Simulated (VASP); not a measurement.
Input of a VASP 6.6.1 run:

INCAR

```
SYSTEM = AcSiAg
  PREC = Accurate
  ENCUT = 520
  EDIFF = 1E-7
  ISMEAR = 0
  SIGMA = 0.05
  LREAL = .FALSE.
  LASPH = .TRUE.
  NELM = 100
  ALGO = Normal
  ISIF = 2
  LWAVE = .FALSE.
  LCHARG = .FALSE.
  GGA = PS
  NBANDS = 20
```

File KPOINTS:

```
regular mesh
0
G
  8 8 8
  0 0 0
```

Contents of POSCAR:

```
AcSiAg
1.0
    4.4224085695      0.0000000000      0.0000000000
   -2.2112042848      3.8299181671      0.0000000000
    0.0000000000      0.0000000000      4.3835313078
Ac Ag Si
1 1 1
Direct
    0.0000000000      0.0000000000      0.0000000000
    0.6666666667      0.3333333333      0.5000000000
    0.3333333333      0.6666666667      0.5000000000
```

Potentials or basis: VASP PAW PBE potentials, release 64 (Ac, Ag, Si).

Command:

```console
$ cat potpaw_PBE.64/Ac/POTCAR potpaw_PBE.64/Ag/POTCAR potpaw_PBE.64/Si/POTCAR > POTCAR
$ mpirun -np 1 vasp_std > vasp.out
```

Task: Estimate the band gap on the k mesh.

Result: Zero (bands 13 and 14 overlap by 1.16 eV).

Task: Estimate the pressure.

Result: -0.1 GPa.

Caveat: the PAW data sets were made with another functional, which shifts forces and pressure a little; spin-orbit coupling is left out, which moves the levels of the heavy elements.

Run time: the PBEsol single point behind this (3 atoms in its input) needed 2 min on one MPI rank of Intel Xeon Platinum 8488C (Sapphire Rapids). The host was shared with other jobs, which can slow a run.
